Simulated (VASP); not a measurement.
Be2CdTe3:

```
CELL_PARAMETERS angstrom
-2.01500 6.05000 2.85000
2.01500 -6.05000 2.85000
2.01500 6.05000 -2.85000
ATOMIC_POSITIONS crystal
Be 0.66670 0.00000 0.66670
Be 0.33330 0.00000 0.33330
Cd 0.00000 0.00000 0.00000
Te 0.91670 0.75000 0.16670
Te 0.58330 0.75000 0.83330
Te 0.25000 0.75000 0.50000
```

* Program: VASP 6.6.1
* Task: relaxation of cell and atoms
* Functional: PBE
* Potentials or basis: VASP PAW PBE potentials, release 64 (Be, Cd, Te)
* Cutoff: 600 eV
* k mesh: 5 × 5 × 5
* Occupations: gaussian, width 0.2 eV
* Spin: no spin polarisation

At the start: pressure 14.5 GPa; volume 23.16 Å³/atom.

Question: How do energy, volume and symmetry change on relaxing?

Answer: Over 9 steps the energy falls by 368.2 meV/atom and the volume is 26.57 Å³/atom (+14.7 %); space group Imm2 (No. 44, to 0.1 Å) before and after.

Step by step:
| step | energy change (eV) | largest force (eV/Å) | pressure (GPa) | volume (Å³) |
| --- | --- | --- | --- | --- |
| 1 | 0.0000 | 4.5430 | 14.48 | 138.97 |
| 2 | -1.6699 | 0.5176 | -5.03 | 185.48 |
| 3 | -1.9031 | 1.2053 | -1.90 | 170.03 |
| 4 | -2.0820 | 0.7701 | -0.87 | 164.48 |
| 5 | -2.1741 | 0.2927 | 1.07 | 156.80 |
| 6 | -2.2038 | 0.1632 | 0.03 | 159.49 |
| 7 | -2.2039 | 0.1550 | -0.05 | 159.70 |
| 8 | -2.2074 | 0.0892 | -0.02 | 159.57 |
| 9 | -2.2090 | 0.0326 | 0.02 | 159.42 |

Final structure:
```yaml
crystal:
  lattice:
    - [-2.09037, 6.31465, 3.01928]
    - [2.09037, -6.31465, 3.01928]
    - [2.09037, 6.31465, -3.01928]
  atoms:
    - { symbol: Be, position: [0.67093, 0.99993, 0.67101] }
    - { symbol: Be, position: [0.32892, 0.99993, 0.32899] }
    - { symbol: Cd, position: [0.99270, 0.99270, 0.00000] }
    - { symbol: Te, position: [0.91015, 0.72497, 0.18518] }
    - { symbol: Te, position: [0.53979, 0.72497, 0.81482] }
    - { symbol: Te, position: [0.30751, 0.80751, 0.50000] }
```

Caveat: the relaxation stopped at a loose force limit of 0.08 eV/Å, so its end isn't a converged minimum.

Cost: the PBE cell relaxation behind this (6 atoms in its input) took 38 min of wall time on one MPI rank of virtual AMD Turin. Command: `mpirun -np 1 vasp_std > vasp.out`. The host was shared with other jobs, which can slow a run.
